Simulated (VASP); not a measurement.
# BiN in VASP: further runs

The runs below take BiN through single point, with PBEsol.

Program: VASP 6.6.1. These are calculated values, not measurements. Logs are shortened: lines on timing, memory, paths and dates and some standing lists are left out, and cuts for length are marked.

## (1) The cell of the first run

The structure is hexagonal, space group P6_3/mmc (No. 194). Conventional cell: a = 3.489 Å, b = 3.489 Å, c = 6.351 Å, α = 90.00°, β = 90.00°, γ = 120.00°. Within 3.4 Å of Bi (site symmetry -3m) lie 6 N at 2.57 Å and 2 Bi at 3.18 Å. Within 3.4 Å of N (site symmetry -6m2) lie 6 Bi at 2.57 Å.

## (2) Single point, PBEsol

Input file INCAR:

```
SYSTEM = BiN
ALGO     = Normal         ! electronic algorithm
EDIFF    = 1E-7           ! SCF threshold, eV
ENCUT    = 520            ! plane-wave cutoff, eV
GGA      = PS             ! functional
ISIF     = 2              ! what is computed and relaxed
ISMEAR   = 0              ! smearing method
LASPH    = .True.         ! aspherical terms in the spheres
LCHARG   = .False.        ! write CHGCAR
LREAL    = .False.        ! projectors in reciprocal space
LWAVE    = .False.        ! write WAVECAR
NBANDS   = 28             ! bands
NELM     = 100            ! most SCF steps
PREC     = Accurate       ! precision mode
SIGMA    = 0.05           ! smearing width, eV
```

Input file KPOINTS:

```
k-points
0
Gamma
  10 10 6
  0 0 0
```

Input file POSCAR:

```
BiN
1.0
    3.4892826067      0.0000000000      0.0000000000
   -1.7446413033      3.0218073784      0.0000000000
    0.0000000000      0.0000000000      6.3512157958
Bi N
2 2
Direct
    0.0000000000      0.0000000000      0.0000000000
    0.0000000000      0.0000000000      0.5000000000
    0.3333333333      0.6666666667      0.2500000000
    0.6666666667      0.3333333333      0.7500000000
```

Potentials or basis: VASP PAW PBE potentials, release 64 (Bi_d, N).

On the command line:

```bash
$ cat potpaw_PBE.64/Bi_d/POTCAR potpaw_PBE.64/N/POTCAR > POTCAR
$ mpirun -np 1 vasp_std > vasp.out
```

OUTCAR:

```text
SYSTEM = BiN
   EDIFF = 1E-7
   ENCUT = 520
   GGA = PS
   ISIF = 2
   ISMEAR = 0
   LASPH = .True.
   LREAL = .False.
   NELM = 100
   PREC = Accurate

 ion  position               nearest neighbor table
   1  0.000  0.000  0.000-   3 2.57   4 2.57   3 2.57   4 2.57   4 2.57   3 2.57   2 3.18   2 3.18

   2  0.000  0.000  0.500-   3 2.57   4 2.57   3 2.57   4 2.57   4 2.57   3 2.57   1 3.18   1 3.18

   3  0.333  0.667  0.250-   1 2.57   2 2.57   1 2.57   2 2.57   1 2.57   2 2.57
   4  0.667  0.333  0.750-   1 2.57   2 2.57   1 2.57   2 2.57   1 2.57   2 2.57

  LATTYP: Found a hexagonal cell.
 ALAT       =     3.4892826067
 C/A-ratio  =     1.8202067622

  Lattice vectors:

 A1 = (   3.4892826067,   0.0000000000,   0.0000000000)
 A2 = (  -1.7446413033,   3.0218073784,   0.0000000000)
 A3 = (   0.0000000000,   0.0000000000,   6.3512157958)

Analysis of symmetry for initial positions (statically):
=====================================================================
 Subroutine PRICEL returns:
 Original cell was already a primitive cell.

 Routine SETGRP: Setting up the symmetry group for a
 hexagonal supercell.

 Subroutine GETGRP returns: Found 24 space group operations
 (whereof 12 operations were pure point group operations)
 out of a pool of 24 trial point group operations.

The static configuration has the point symmetry D_3d.
 The point group associated with its full space group is D_6h.

Analysis of symmetry for dynamics (positions and initial velocities):
=====================================================================
 Subroutine PRICEL returns:
 Original cell was already a primitive cell.

 Routine SETGRP: Setting up the symmetry group for a
 hexagonal supercell.

 Subroutine GETGRP returns: Found 24 space group operations
 (whereof 12 operations were pure point group operations)
 out of a pool of 24 trial point group operations.

The dynamic configuration has the point symmetry D_3d.
 The point group associated with its full space group is D_6h.

 Subroutine INISYM returns: Found 24 space group operations
 (whereof 12 operations are pure point group operations),
 and found     1 'primitive' translations

----------------------------------------------------------------------------------------

                                     Primitive cell

  volume of cell :      66.9668

  direct lattice vectors                    reciprocal lattice vectors
     3.489282607  0.000000000  0.000000000     0.286591862  0.165463889  0.000000000
    -1.744641303  3.021807378  0.000000000     0.000000000  0.330927778  0.000000000
     0.000000000  0.000000000  6.351215796     0.000000000  0.000000000  0.157450169

  length of vectors
     3.489282607  3.489282607  6.351215796     0.330927778  0.330927778  0.157450169

  position of ions in fractional coordinates (direct lattice)
     0.000000000  0.000000000  0.000000000
     0.000000000  0.000000000  0.500000000
     0.333333333  0.666666667  0.250000000
     0.666666667  0.333333333  0.750000000

  ion indices of the primitive-cell ions
   primitive index   ion index
                 1           1
                 2           2
                 3           3
                 4           4

----------------------------------------------------------------------------------------

 KPOINTS: k-points

Automatic generation of k-mesh.
 Grid dimensions read from file:
 generate k-points for:   10   10    6

 Generating k-lattice:

  Cartesian coordinates                     Fractional coordinates (reciprocal lattice)
     0.028659186  0.016546389  0.000000000     0.100000000 -0.000000000  0.000000000
     0.000000000  0.033092778  0.000000000     0.000000000  0.100000000  0.000000000
     0.000000000  0.000000000  0.026241695     0.000000000  0.000000000  0.166666667

  Length of vectors
     0.033092778  0.033092778  0.026241695

  Shift w.r.t. Gamma in fractional coordinates (k-lattice)
     0.000000000  0.000000000  0.000000000

 Subroutine IBZKPT returns following result:
 ===========================================

 Found     56 irreducible k-points:

 Following reciprocal coordinates:
            Coordinates               Weight
  0.000000  0.000000  0.000000      1.000000
  0.100000  0.000000  0.000000      6.000000
  0.200000  0.000000  0.000000      6.000000
  0.300000  0.000000  0.000000      6.000000
  0.400000 -0.000000  0.000000      6.000000
  0.500000  0.000000  0.000000      3.000000
[... 16 lines left out ...]
  0.300000  0.100000  0.166667     24.000000
  0.400000  0.100000  0.166667     24.000000
 [... further k-points ...]
   k-points           NKPTS =     56   k-points in BZ     NKDIM =     56   number of bands    NBANDS=     28
   number of dos      NEDOS =    301   number of ions     NIONS =      4
   total plane-waves  NPLWV =  37632
   dimension x,y,z NGX =    28 NGY =   28 NGZ =   48
   dimension x,y,z NGXF=    56 NGYF=   56 NGZF=   96
   ions per type =               2   2
   NGX,Y,Z   is equivalent  to a cutoff of  13.34, 13.34, 12.56 a.u.
   NGXF,Y,Z  is equivalent  to a cutoff of  26.68, 26.68, 25.13 a.u.
 SYSTEM =  BiN
   PREC   = accura    normal or accurate (medium, high low for compatibility)
   ISTART =      0    job   : 0-new  1-cont  2-samecut
   ICHARG =      2    charge: 1-file 2-atom 10-const
   ISPIN  =      1    spin polarized calculation?
   LNONCOLLINEAR =      F non collinear calculations
   LSORBIT =      F    spin-orbit coupling
   LASPH  =      T    aspherical Exc in radial PAW
   ENCUT  =  520.0 eV  38.22 Ry    6.18 a.u.   6.49  6.49 11.81*2*pi/ulx,y,z
   NELM   =    100;   NELMIN=  2; NELMDL= -5     # of ELM steps
   EDIFF  = 0.1E-06   stopping-criterion for ELM
   LREAL  =      F    real-space projection
   EDIFFG = 0.1E-05   stopping-criterion for IOM
   NSW    =      0    number of steps for IOM
   IBRION =     -1    ionic relax: 0-MD 1-quasi-New 2-CG
   NFREE  =      0    steps in history (QN), initial steepest desc. (CG)
   ISIF   =      2    stress and relaxation
   ISYM   =      2    0-nonsym 1-usesym 2-fastsym
   POTIM  = 0.5000    time-step for ionic-motion
   TEBEG  =    0.0;   TEEND  =   0.0 temperature during run
   PSTRESS=    0.0 pullay stress
   NELECT =      40.0000    total number of electrons
   NUPDOWN=      -1.0000    fix difference up-down
   EMIN   =  10.00;   EMAX   =-10.00  energy-range for DOS
   EFERMI =   0.00;   METHOD = LEGACY
   ISMEAR =     0;   SIGMA  =   0.05  broadening in eV -4-tet -1-fermi 0-gaus
   EFERMI_NEDOS =   21; number of points for ismear=-14 and -15
   IALGO  =     38    algorithm
   IMIX   =      4    mixing-type and parameters
     AMIX     =   0.40;   BMIX     =  1.00
     AMIX_MAG =   1.60;   BMIX_MAG =  1.00
  volume/ion in A,a.u.               =      16.74       112.98
  Fermi-wavevector in a.u.,A,eV,Ry     =   1.378716  2.605396 25.862750  1.900859
  Thomas-Fermi vector in A             =   2.503752
   LORBIT       =      0    0 simple, 1 ext, 2 COOP (PROOUT), +10 PAW based schemes
   GGA     = PS    functional components
   LHFCALC =     F    Hartree Fock is set to
   AEXX    =    0.0000 exact exchange contribution
   IVDW    =     0    specifies the selected vdW correction
   LEPSILON=     F    determine dielectric tensor
   LRPA    =     F    only Hartree local field effects (RPA)
 non-spin polarized calculation
 Gauss-broadening in eV      SIGMA  =   0.05
  energy-cutoff  :      520.00
  volume of cell :       66.97
 maximum number of plane-waves:      1829
 NGX is ok and might be reduce to    28
   NGX = 13   NGY = 13   NGZ = 23

 number of electron      40.0000007 magnetization

 Free energy of the ion-electron system (eV)
  ---------------------------------------------------
  ext. energy  EPLUGINS =         0.00000000
  ---------------------------------------------------
  free energy    TOTEN  =       -22.48814875 eV

  energy without entropy =      -22.48623780  energy(sigma->0) =      -22.48719327

 E-fermi :   8.9115     XC(G=0): -11.4853

 val. band max:        8.9072956481   @ k =   0.4000   0.2000   0.3333
 cond. band min:       8.9184076758   @ k =   0.4000  -0.0000   0.1667
 fundamental gap:      0.0111120277
 Fermi energy:         8.9114608564

 k-point     1 :       0.0000    0.0000    0.0000
  band No.  band energies     occupation
      1     -14.5393      2.00000
      2     -14.3394      2.00000
      3     -14.3394      2.00000
      4     -14.3191      2.00000
      5     -14.3191      2.00000
      6     -14.2733      2.00000
[... 20 lines left out ...]
     27      16.1836      0.00000
     28      17.8625      0.00000

 k-point     2 :       0.1000    0.0000    0.0000
  band No.  band energies     occupation
      1     -14.5325      2.00000
      2     -14.3427      2.00000
      3     -14.3247      2.00000
      4     -14.3216      2.00000
      5     -14.3053      2.00000
      6     -14.2874      2.00000
[... 20 lines left out ...]
     27      16.6440      0.00000
     28      16.8954      0.00000

 k-point     3 :       0.2000    0.0000    0.0000
  band No.  band energies     occupation
      1     -14.5164      2.00000
      2     -14.3532      2.00000
      3     -14.3308      2.00000
      4     -14.3206      2.00000
      5     -14.2878      2.00000
      6     -14.2804      2.00000
[... 20 lines left out ...]
     27      15.4924      0.00000
     28      17.7330      0.00000

 k-point     4 :       0.3000    0.0000    0.0000
  band No.  band energies     occupation
      1     -14.5011      2.00000
      2     -14.3815      2.00000
      3     -14.3450      2.00000
      4     -14.3414      2.00000
      5     -14.2910      2.00000
      6     -14.2368      2.00000
[... 578 lines left out ...]
     27      15.6910      0.00000
     28      18.8441      0.00000

 k-point    23 :       0.3000    0.1000    0.1667
  band No.  band energies     occupation
      1     -14.4682      2.00000
      2     -14.3847      2.00000
      3     -14.3422      2.00000
      4     -14.3359      2.00000
      5     -14.2927      2.00000
      6     -14.2206      2.00000
[... 20 lines left out ...]
     27      15.8298      0.00000
     28      18.3043      0.00000

 k-point    24 :       0.4000    0.1000    0.1667
  band No.  band energies     occupation
      1     -14.4655      2.00000
      2     -14.4027      2.00000
      3     -14.3499      2.00000
      4     -14.3327      2.00000
      5     -14.2987      2.00000
      6     -14.2302      2.00000
[... 20 lines left out ...]
     27      16.0540      0.00000
     28      17.9845      0.00000

 [... further k-points ...]
[... 5 lines left out ...]
  --------------------------------------------------------------------------------------
  -------------------------------------------------------------------------------------
  Total        0.0080387      0.0080387      0.0270268      0.0000000     -0.0000000     -0.0000000
  in kB        0.1923253      0.1923253      0.6466146      0.0000000     -0.0000000     -0.0000000
  external PRESSURE =       0.3437551 kB  Pullay stress =       0.0000000 kB

 VOLUME and BASIS-vectors are now :
 -----------------------------------------------------------------------------
  energy-cutoff  :      520.00
  volume of cell :       66.97
      direct lattice vectors                 reciprocal lattice vectors
     3.489282607  0.000000000  0.000000000     0.286591862  0.165463889  0.000000000
    -1.744641303  3.021807378  0.000000000     0.000000000  0.330927778  0.000000000
     0.000000000  0.000000000  6.351215796     0.000000000  0.000000000  0.157450169

 POSITION                                       TOTAL-FORCE (eV/Angst)
 -----------------------------------------------------------------------------------
      0.00000      0.00000      0.00000        -0.000000      0.000000     -0.000000
      0.00000      0.00000      3.17561         0.000000      0.000000     -0.000000
     -0.00000      2.01454      1.58780         0.000000     -0.000000      0.000000
      1.74464      1.00727      4.76341        -0.000000      0.000000     -0.000000
 -----------------------------------------------------------------------------------
    total drift:                               -0.000000     -0.000000      0.000000

  FREE ENERGIE OF THE ION-ELECTRON SYSTEM (eV)
  ---------------------------------------------------
  free  energy   TOTEN  =       -22.4881487467 eV

  energy  without entropy=      -22.4862377969  energy(sigma->0) =      -22.48719327
```

Run time: 39 s. Hardware: 1 thread of Intel Xeon 6975P-C (Granite Rapids), shared host; peak memory 0.23 GiB.

What came out:

* Free energy: -22.4881 eV
* Pressure: 0.0 GPa
* Band gap on the k mesh: zero (band 20 reaches 9.46 eV, above the bottom of band 21 at 8.38 eV)

Caveat: the PAW data sets were made with another functional, which shifts forces and pressure a little; spin-orbit coupling is left out, which moves the levels of the heavy elements.

(Continued in part 2 of 2.)
